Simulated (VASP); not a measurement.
Set up this calculation in VASP 6.6.1, as the native input.

* Task: single point
* Functional: r2SCAN
* Potentials or basis: VASP PAW PBE potentials, release 64 (Al, P)
* Cutoff: 550 eV
* k mesh: 6 × 6 × 6
* Occupations: gaussian, width 0.01 eV
* Spin: no spin polarisation
* Dipole correction: no
* Further INCAR settings: ALGO = Normal; EDIFF = 1e-06; NBANDS = 11

Crystal: AlP.

```
CELL_PARAMETERS angstrom
0.00000 2.73926 2.73926
2.73926 0.00000 2.73926
2.73926 2.73926 0.00000
ATOMIC_POSITIONS crystal
Al 0.00000 0.00000 0.00000
P 0.25000 0.25000 0.25000
```

These files were run (other wordings do the same):

POSCAR

```
AlP
1.0
    0.0000000000      2.7392572093      2.7392572093
    2.7392572093      0.0000000000      2.7392572093
    2.7392572093      2.7392572093      0.0000000000
Al P
1 1
Direct
    0.0000000000      0.0000000000      0.0000000000
    0.2500000000      0.2500000000      0.2500000000
```

INCAR.step1

```
SYSTEM = AlP
  PREC = Accurate
  ENCUT = 550
  ISMEAR = 0
  SIGMA = 0.01
  LREAL = .FALSE.
  LASPH = .TRUE.
  NELM = 120
  NBANDS = 11
  GGA = PE
  ALGO = Normal
  EDIFF = 1E-5
  LWAVE = .TRUE.
  LCHARG = .FALSE.
  GGA_COMPAT = .FALSE.
```

INCAR.step2

```
SYSTEM = AlP
  PREC = Accurate
  ENCUT = 550
  EDIFF = 1E-6
  ISMEAR = 0
  SIGMA = 0.01
  LREAL = .FALSE.
  LASPH = .TRUE.
  NELM = 120
  ALGO = Normal
  ISIF = 2
  LWAVE = .FALSE.
  LCHARG = .FALSE.
  METAGGA = R2SCAN
  LMIXTAU = .TRUE.
  NBANDS = 11
  ISTART = 1
  GGA_COMPAT = .FALSE.
```

KPOINTS

```
regular mesh
0
G
  6 6 6
  0 0 0
```

Potentials or basis: VASP PAW PBE potentials, release 64 (Al, P).

Launch:

```bash
$ cat potpaw_PBE.64/Al/POTCAR potpaw_PBE.64/P/POTCAR > POTCAR
$ cp INCAR.step1 INCAR
$ mpirun -np 1 vasp_std > vasp.out
$ cp INCAR.step2 INCAR
$ mpirun -np 1 vasp_std > vasp.out
```

It gave:

```yaml
Pressure: -0.3 GPa
Band_gap_on_the_k_mesh: 1.93 eV (least direct gap 3.91 eV)
```

Caveat: the PAW data sets were made with another functional, which shifts forces and pressure a little.

It took 36 s on 1 thread of Intel(R) Xeon(R) Platinum 8259CL CPU @ 2.50GHz (Skylake/Cascade Lake), on a shared host, peak memory 0.16 GiB.
